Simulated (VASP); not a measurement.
# Ge (P6_3/mmc) in VASP: single point with PBEsol

Aim: the single point of Ge with PBEsol.

Program: VASP 6.6.1. These are calculated values, not measurements. Logs are shortened: lines on timing, memory, paths and dates and some standing lists are left out, and cuts for length are marked.

## (1) The cell of the first run

The structure is hexagonal, space group P6_3/mmc (No. 194). The conventional cell has a = 3.990 Å, b = 3.990 Å, c = 6.580 Å, α = 90.00°, β = 90.00°, γ = 120.00°. Within 3.2 Å of Ge (site symmetry 3m) lie 4 Ge at 2.45 to 2.46 Å.

This isn't the form of Ge at room conditions, which is diamond.

## (2) Single point, PBEsol

Contents of INCAR:

```
SYSTEM = Ge
PREC     = Accurate       ! precision mode
ENCUT    = 500            ! plane-wave cutoff, eV
EDIFF    = 1E-6           ! SCF threshold, eV
ISMEAR   = 0              ! smearing method
SIGMA    = 0.01           ! smearing width, eV
LREAL    = .False.        ! projectors in reciprocal space
LASPH    = .True.         ! aspherical terms in the spheres
NELM     = 120            ! most SCF steps
ALGO     = Normal         ! electronic algorithm
ISIF     = 2              ! what is computed and relaxed
LWAVE    = .False.        ! write WAVECAR
LCHARG   = .True.         ! write CHGCAR
GGA      = PS             ! functional
LELF     = .True.         ! ELF
LVHAR    = .True.       
NBANDS   = 36             ! bands
GGA_COMPAT= .False.
```

Contents of KPOINTS:

```
Automatic mesh
0
Gamma
  12 12 6
  0 0 0
```

Contents of POSCAR:

```
Ge
1.0
    3.9900000000      0.0000000000      0.0000000000
   -1.9950000000      3.4554413611      0.0000000000
    0.0000000000      0.0000000000      6.5800000000
Ge
4
Direct
    0.3333333333      0.6666666667     -0.0001530323
    0.6666666667      0.3333333333      0.4998469677
    0.3333333333      0.6666666667      0.3741530323
    0.6666666667      0.3333333333      0.8741530323
```

Potentials or basis: VASP PAW PBE potentials, release 64 (Ge_d).

Launch:

```sh
$ cat potpaw_PBE.64/Ge_d/POTCAR > POTCAR
$ mpirun -np 1 vasp_std > vasp.out
```

OUTCAR:

```text
SYSTEM = Ge
   PREC = Accurate
   ENCUT = 500
   EDIFF = 1E-6
   ISMEAR = 0
   LREAL = .False.
   LASPH = .True.
   NELM = 120
   ISIF = 2
   GGA = PS

 ion  position               nearest neighbor table
   1  0.333  0.667  1.000-   4 2.45   4 2.45   4 2.45   3 2.46
   2  0.667  0.333  0.500-   3 2.45   3 2.45   3 2.45   4 2.46
   3  0.333  0.667  0.374-   2 2.45   2 2.45   2 2.45   1 2.46
   4  0.667  0.333  0.874-   1 2.45   1 2.45   1 2.45   2 2.46

  LATTYP: Found a hexagonal cell.
 ALAT       =     3.9900000000
 C/A-ratio  =     1.6491228070

  Lattice vectors:

 A1 = (   3.9900000000,   0.0000000000,   0.0000000000)
 A2 = (  -1.9950000000,   3.4554413611,   0.0000000000)
 A3 = (   0.0000000000,   0.0000000000,   6.5800000000)

Analysis of symmetry for initial positions (statically):
=====================================================================
 Subroutine PRICEL returns:
 Original cell was already a primitive cell.

 Routine SETGRP: Setting up the symmetry group for a
 hexagonal supercell.

 Subroutine GETGRP returns: Found 24 space group operations
 (whereof  6 operations were pure point group operations)
 out of a pool of 24 trial point group operations.

The static configuration has the point symmetry C_3v.
 The point group associated with its full space group is D_6h.

Analysis of symmetry for dynamics (positions and initial velocities):
=====================================================================
 Subroutine PRICEL returns:
 Original cell was already a primitive cell.

 Routine SETGRP: Setting up the symmetry group for a
 hexagonal supercell.

 Subroutine GETGRP returns: Found 24 space group operations
 (whereof  6 operations were pure point group operations)
 out of a pool of 24 trial point group operations.

The dynamic configuration has the point symmetry C_3v.
 The point group associated with its full space group is D_6h.

 Subroutine INISYM returns: Found 24 space group operations
 (whereof  6 operations are pure point group operations),
 and found     1 'primitive' translations

----------------------------------------------------------------------------------------

                                     Primitive cell

  volume of cell :      90.7198

  direct lattice vectors                    reciprocal lattice vectors
     3.990000000  0.000000000  0.000000000     0.250626566  0.144699316  0.000000000
    -1.995000000  3.455441361  0.000000000     0.000000000  0.289398631  0.000000000
     0.000000000  0.000000000  6.580000000     0.000000000  0.000000000  0.151975684

  length of vectors
     3.990000000  3.990000000  6.580000000     0.289398631  0.289398631  0.151975684

  position of ions in fractional coordinates (direct lattice)
     0.333333333  0.666666667  0.999846968
     0.666666667  0.333333333  0.499846968
     0.333333333  0.666666667  0.374153032
     0.666666667  0.333333333  0.874153032

  ion indices of the primitive-cell ions
   primitive index   ion index
                 1           1
                 2           2
                 3           3
                 4           4

----------------------------------------------------------------------------------------

 KPOINTS: Automatic mesh

Automatic generation of k-mesh.
 Grid dimensions read from file:
 generate k-points for:   12   12    6

 Generating k-lattice:

  Cartesian coordinates                     Fractional coordinates (reciprocal lattice)
     0.020885547  0.012058276  0.000000000     0.083333333  0.000000000  0.000000000
     0.000000000  0.024116553  0.000000000     0.000000000  0.083333333  0.000000000
     0.000000000  0.000000000  0.025329281     0.000000000  0.000000000  0.166666667

  Length of vectors
     0.024116553  0.024116553  0.025329281

  Shift w.r.t. Gamma in fractional coordinates (k-lattice)
     0.000000000  0.000000000  0.000000000

 Subroutine IBZKPT returns following result:
 ===========================================

 Found     76 irreducible k-points:

 Following reciprocal coordinates:
            Coordinates               Weight
  0.000000  0.000000  0.000000      1.000000
  0.083333  0.000000  0.000000      6.000000
  0.166667 -0.000000  0.000000      6.000000
  0.250000 -0.000000  0.000000      6.000000
  0.333333 -0.000000  0.000000      6.000000
  0.416667  0.000000  0.000000      6.000000
[... 16 lines left out ...]
  0.250000 -0.000000  0.166667     12.000000
  0.333333 -0.000000  0.166667     12.000000
 [... further k-points ...]
   k-points           NKPTS =     76   k-points in BZ     NKDIM =     76   number of bands    NBANDS=     36
   number of dos      NEDOS =    301   number of ions     NIONS =      4
   total plane-waves  NPLWV =  43200
   dimension x,y,z NGX =    30 NGY =   30 NGZ =   48
   dimension x,y,z NGXF=    60 NGYF=   60 NGZF=   96
   ions per type =               4
   NGX,Y,Z   is equivalent  to a cutoff of  12.50, 12.50, 12.13 a.u.
   NGXF,Y,Z  is equivalent  to a cutoff of  25.00, 25.00, 24.25 a.u.
 SYSTEM =  Ge
   PREC   = accura    normal or accurate (medium, high low for compatibility)
   ISTART =      0    job   : 0-new  1-cont  2-samecut
   ICHARG =      2    charge: 1-file 2-atom 10-const
   ISPIN  =      1    spin polarized calculation?
   LNONCOLLINEAR =      F non collinear calculations
   LSORBIT =      F    spin-orbit coupling
   LASPH  =      T    aspherical Exc in radial PAW
   ENCUT  =  500.0 eV  36.75 Ry    6.06 a.u.   7.27  7.27 12.00*2*pi/ulx,y,z
   NELM   =    120;   NELMIN=  2; NELMDL= -5     # of ELM steps
   EDIFF  = 0.1E-05   stopping-criterion for ELM
   LREAL  =      F    real-space projection
   EDIFFG = 0.1E-04   stopping-criterion for IOM
   NSW    =      0    number of steps for IOM
   IBRION =     -1    ionic relax: 0-MD 1-quasi-New 2-CG
   NFREE  =      0    steps in history (QN), initial steepest desc. (CG)
   ISIF   =      2    stress and relaxation
   ISYM   =      2    0-nonsym 1-usesym 2-fastsym
   POTIM  = 0.5000    time-step for ionic-motion
   TEBEG  =    0.0;   TEEND  =   0.0 temperature during run
   PSTRESS=    0.0 pullay stress
   NELECT =      56.0000    total number of electrons
   NUPDOWN=      -1.0000    fix difference up-down
   EMIN   =  10.00;   EMAX   =-10.00  energy-range for DOS
   EFERMI =   0.00;   METHOD = LEGACY
   ISMEAR =     0;   SIGMA  =   0.01  broadening in eV -4-tet -1-fermi 0-gaus
   EFERMI_NEDOS =   21; number of points for ismear=-14 and -15
   IALGO  =     38    algorithm
   IMIX   =      4    mixing-type and parameters
     AMIX     =   0.40;   BMIX     =  1.00
     AMIX_MAG =   1.60;   BMIX_MAG =  1.00
  volume/ion in A,a.u.               =      22.68       153.05
  Fermi-wavevector in a.u.,A,eV,Ry     =   1.393916  2.634120 26.436161  1.943003
  Thomas-Fermi vector in A             =   2.517516
   LORBIT       =      0    0 simple, 1 ext, 2 COOP (PROOUT), +10 PAW based schemes
   GGA     = PS    functional components
   LHFCALC =     F    Hartree Fock is set to
   AEXX    =    0.0000 exact exchange contribution
   IVDW    =     0    specifies the selected vdW correction
   LEPSILON=     F    determine dielectric tensor
   LRPA    =     F    only Hartree local field effects (RPA)
 non-spin polarized calculation
 Gauss-broadening in eV      SIGMA  =   0.01
  energy-cutoff  :      500.00
  volume of cell :       90.72
 maximum number of plane-waves:      2364
 NGX is ok and might be reduce to    30

 number of electron      56.0000064 magnetization

 Free energy of the ion-electron system (eV)
  ---------------------------------------------------
  ext. energy  EPLUGINS =         0.00000000
  ---------------------------------------------------
  free energy    TOTEN  =       -19.68321129 eV

  energy without entropy =      -19.68318481  energy(sigma->0) =      -19.68319805

 E-fermi :   4.8612     XC(G=0): -10.1148

 val. band max:        4.8551096752   @ k =   0.0000   0.0000   0.1667
 cond. band min:       4.9201859884   @ k =   0.0000   0.0000   0.0000
 fundamental gap:      0.0650763132
 Fermi energy:         4.8611509601

 k-point     1 :       0.0000    0.0000    0.0000
  band No.  band energies     occupation
      1     -19.9572      2.00000
      2     -19.9572      2.00000
      3     -19.9190      2.00000
      4     -19.9181      2.00000
      5     -19.9181      2.00000
      6     -19.9053      2.00000
[... 28 lines left out ...]
     35       9.4464      0.00000
     36      10.8482      0.00000

 k-point     2 :       0.0833    0.0000    0.0000
  band No.  band energies     occupation
      1     -19.9621      2.00000
      2     -19.9587      2.00000
      3     -19.9237      2.00000
      4     -19.9207      2.00000
      5     -19.9181      2.00000
      6     -19.8993      2.00000
[... 28 lines left out ...]
     35       9.7591      0.00000
     36      11.2898      0.00000

 k-point     3 :       0.1667   -0.0000    0.0000
  band No.  band energies     occupation
      1     -19.9704      2.00000
      2     -19.9619      2.00000
      3     -19.9326      2.00000
      4     -19.9264      2.00000
      5     -19.9172      2.00000
      6     -19.8901      2.00000
[... 28 lines left out ...]
     35      10.5729      0.00000
     36      10.6028      0.00000

 k-point     4 :       0.2500   -0.0000    0.0000
  band No.  band energies     occupation
      1     -19.9760      2.00000
      2     -19.9647      2.00000
      3     -19.9420      2.00000
      4     -19.9322      2.00000
      5     -19.9135      2.00000
      6     -19.8829      2.00000
[... 28 lines left out ...]
     35      11.2832      0.00000
     36      11.6786      0.00000

 k-point     5 :       0.3333   -0.0000    0.0000
  band No.  band energies     occupation
      1     -19.9773      2.00000
      2     -19.9662      2.00000
      3     -19.9509      2.00000
      4     -19.9366      2.00000
      5     -19.9064      2.00000
      6     -19.8781      2.00000
[... 655 lines left out ...]
 k-point    22 :       0.1667   -0.0000    0.1667
  band No.  band energies     occupation
      1     -19.9677      2.00000
      2     -19.9601      2.00000
      3     -19.9310      2.00000
      4     -19.9299      2.00000
      5     -19.9208      2.00000
      6     -19.8911      2.00000
[... 28 lines left out ...]
     35      10.3580      0.00000
     36      11.0427      0.00000

 k-point    23 :       0.2500   -0.0000    0.1667
  band No.  band energies     occupation
      1     -19.9728      2.00000
      2     -19.9630      2.00000
      3     -19.9397      2.00000
      4     -19.9352      2.00000
      5     -19.9169      2.00000
      6     -19.8839      2.00000
[... 28 lines left out ...]
     35      11.1056      0.00000
     36      11.4268      0.00000

 k-point    24 :       0.3333   -0.0000    0.1667
  band No.  band energies     occupation
      1     -19.9738      2.00000
      2     -19.9646      2.00000
      3     -19.9480      2.00000
      4     -19.9391      2.00000
      5     -19.9096      2.00000
      6     -19.8787      2.00000
[... 28 lines left out ...]
     35      11.8614      0.00000
     36      12.5461      0.00000

 [... further k-points ...]
[... 5 lines left out ...]
  --------------------------------------------------------------------------------------
  -------------------------------------------------------------------------------------
  Total        0.1119056      0.1119056      0.1424641      0.0000000      0.0000000      0.0000000
  in kB        1.9763322      1.9763322      2.5160179      0.0000000      0.0000000      0.0000000
  external PRESSURE =       2.1562274 kB  Pullay stress =       0.0000000 kB

 VOLUME and BASIS-vectors are now :
 -----------------------------------------------------------------------------
  energy-cutoff  :      500.00
  volume of cell :       90.72
      direct lattice vectors                 reciprocal lattice vectors
     3.990000000  0.000000000  0.000000000     0.250626566  0.144699316  0.000000000
    -1.995000000  3.455441361  0.000000000     0.000000000  0.289398631  0.000000000
     0.000000000  0.000000000  6.580000000     0.000000000  0.000000000  0.151975684

 POSITION                                       TOTAL-FORCE (eV/Angst)
 -----------------------------------------------------------------------------------
     -0.00000      2.30363      6.57899        -0.000000      0.000000     -0.003401
      1.99500      1.15181      3.28899        -0.000000     -0.000000     -0.003401
     -0.00000      2.30363      2.46193         0.000000      0.000000      0.003401
      1.99500      1.15181      5.75193        -0.000000     -0.000000      0.003401
 -----------------------------------------------------------------------------------
    total drift:                               -0.000000     -0.000000      0.000529

  FREE ENERGIE OF THE ION-ELECTRON SYSTEM (eV)
  ---------------------------------------------------
  free  energy   TOTEN  =       -19.6832112870 eV

  energy  without entropy=      -19.6831848050  energy(sigma->0) =      -19.68319805
```

Wall time 5.1 min (1 thread of Intel Xeon 8481C, shared host); peak memory 0.3 GiB.

What came out:

```
Free energy            : -19.6832 eV
Pressure               : 0.2 GPa
Largest force          : 0.003 eV/Å
Band gap on the k mesh : zero (bands 28 and 29 overlap by 0.07 eV)
```

Forces in eV/Å, atoms in the order of the input:
```
Ge   0.000  0.000 -0.003
Ge   0.000  0.000 -0.003
Ge   0.000  0.000  0.003
Ge   0.000  0.000  0.003
```

Levels at points of the mesh, in eV from the Fermi level:
```
           k point  band 25  band 26  band 27  band 28  band 29  band 30  band 31  band 32
(0.00, 0.00, 0.00)    -1.47    -0.12    -0.10     0.06     0.16     0.16     2.27     2.27
(0.50, 0.00, 0.00)    -4.61    -3.07    -2.83    -1.42     0.48     1.66     3.53     3.71
(0.00, 0.00, 0.50)    -0.83    -0.83    -0.83    -0.83     0.69     0.69     3.38     3.38
(0.50, 0.00, 0.50)    -2.54    -2.54    -2.40    -2.40     0.51     0.51     2.09     2.09
```

Caveat: semilocal functionals underestimate gaps, and a narrow one can read as zero; the PAW data sets were made with another functional, which shifts forces and pressure a little.

The gap in the log of VASP goes by the Fermi energy; the results here count the filled bands.